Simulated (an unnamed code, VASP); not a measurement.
Au in VASP and in the unnamed code

```
CELL_PARAMETERS angstrom
0.00000 1.98282 1.98282
1.98282 0.00000 1.98282
1.98282 1.98282 0.00000
ATOMIC_POSITIONS crystal
Au 0.00000 0.00000 0.00000
```

Alike in both runs: task single point; functional LDA; k mesh 18 × 18 × 18; occupations gaussian, width 0.1 eV; no spin polarisation.

|  | VASP | unnamed code |
| --- | --- | --- |
| version | VASP 6.6.1 | unnamed code |
| potentials or method | VASP PAW LDA potentials, release 64 (Au) | scalar-relativistic, plane waves, PAW |
| plane-wave cutoff (eV) | 500 | 420 |
| valence electrons in the cell | 11 | 19 |

```tsv
	VASP	unnamed code	unnamed code less VASP
gap on the k mesh at the Fermi level (eV)	none	none	-
pressure (GPa)	15.0	14.3	-0.65
```

LDA's correlation is that of Perdew and Zunger in VASP and of Perdew and Wang (1992) in the unnamed code. A gap of «none» marks a metal or a gap that the smearing closes. VASP's potentials hold 11 valence electrons a cell and the unnamed code's 19, so a difference there can come from the potentials and not from the codes.

Neither program's run includes spin-orbit coupling.

How long it took:

|  | VASP | unnamed code |
| --- | --- | --- |
| wall time | not given | 2.5 s |
| run on | 1 core | 1 thread |
| processor | Intel Xeon (Emerald Rapids) | Arm Neoverse V1 |
| launch command | `mpirun -np 1 vasp_std > vasp.out` | `dft run input.yaml --threads 1 --pin off --max-ram 3072MiB --backend cpu --events-out ev --progress --plain --runs-dir out` |

Each time is that of a single run on a host shared with other jobs, which can slow it. A run may also have computed things that aren't shown. The unnamed code was a development build. These times show the scale of the cost.
